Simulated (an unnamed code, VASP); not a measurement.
## CdTe in VASP and in the unnamed code

```
CELL_PARAMETERS angstrom
0.00000 3.24467 3.24467
3.24467 0.00000 3.24467
3.24467 3.24467 0.00000
ATOMIC_POSITIONS crystal
Cd 0.00000 0.00000 0.00000
Te 0.25000 0.25000 0.25000
```

Alike in both runs: task single point; functional HF; k mesh 4 × 4 × 4; no spin polarisation.

|  | VASP | unnamed code |
| --- | --- | --- |
| version | VASP 6.6.1 | unnamed code |
| potentials or method | VASP PAW PBE potentials, release 64 (Cd, Te) | scalar-relativistic, plane waves, PAW |
| plane-wave cutoff (eV) | 520 | 420 |
| occupations | gaussian, width 0.01 eV | fixed |
| valence electrons in the cell | 18 | 36 |

VASP gave:

| Property | Result |
| --- | --- |
| gap on the k mesh at the Fermi level (eV) | 6.72 |
| least direct gap on the mesh (eV) | 6.72 |

Question: Estimate the unnamed code's values.

Answer: gap on the k mesh at the Fermi level (eV): 7.46; least direct gap on the mesh (eV): 7.46.

VASP's potentials were made for PBE, not for HF. One of these differences is far larger than is usual between the two programs; its cause wasn't traced. VASP's potentials hold 18 valence electrons a cell and the unnamed code's 36, so a difference there can come from the potentials and not from the codes.

Neither program's run includes spin-orbit coupling.

How long it took:

|  | VASP | unnamed code |
| --- | --- | --- |
| wall time | not given | 23 s |
| run on | 1 core | 2 threads |
| processor | Intel Xeon Platinum 8259CL (Skylake/Cascade Lake) | Arm Neoverse V2 |
| launch command | `mpirun -np 1 vasp_std > vasp.out` | `dft run input.yaml --threads 2 --pin off --max-ram 5120MiB --backend cpu --events-out ev --progress --plain --runs-dir out` |

Each time is that of a single run on a host shared with other jobs, which can slow it. A time includes anything else that the run computed. The unnamed code was a development build.
